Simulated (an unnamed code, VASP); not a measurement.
# Two plane-wave programs on Fe3Ge

```
Ge Fe
1.0
     0.00000    2.89463    2.89463
     2.89463    0.00000    2.89463
     2.89463    2.89463    0.00000
Ge Fe
1 3
Direct
  0.00000 0.00000 0.00000
  0.75000 0.75000 0.75000
  0.25000 0.25000 0.25000
  0.50000 0.50000 0.50000
```

Alike in both runs: task single point; functional PBEsol; k mesh 8 × 8 × 8; occupations fermi-dirac, width 0.05 eV; collinear spin.

|  | VASP | unnamed code |
| --- | --- | --- |
| version | VASP 6.6.1 | unnamed code |
| potentials or method | VASP PAW PBE potentials, release 64 (Ge_d, Fe_sv) | unnamed-code PAW |
| plane-wave cutoff (eV) | 690 | 420 |
| valence electrons in the cell | 62 | 62 |

The unnamed code gave:

| Quantity | Value |
| --- | --- |
| gap on the k mesh at the Fermi level (eV) | none |
| pressure (GPa) | -13.3 |
| net moment per atom (μB) | 1.48 |
| size of the moment on the site where the two differ most (μB) | 2.57 |

Question: Estimate VASP's values.

Answer: gap on the k mesh at the Fermi level (eV): none; pressure (GPa): -14.1; net moment per atom (μB): 1.49; size of the moment on the site where the two differ most (μB): 2.50.

VASP's potentials were made for PBE, not for PBEsol. Site moments also hang on the region over which each program counts them. A gap of «none» marks a metal or a gap that the smearing closes. With one functional, cell and mesh, what is left measures potentials, basis and numerics.

Cost of the runs:

|  | VASP | unnamed code |
| --- | --- | --- |
| wall time | not given | 5.8 s |
| run on | 1 core | 2 threads |
| processor | AMD EPYC 7R43 (Zen 3) | Arm Neoverse V2 |
| launch command | `mpirun -np 1 vasp_std > vasp.out` | `dft run input.yaml --threads 2 --pin off --max-ram 5632MiB --backend cpu --events-out ev --progress --plain --runs-dir out` |

Each time is that of a single run on a shared host, so it is rough. A time includes anything else that the run computed. The unnamed code was a development build.
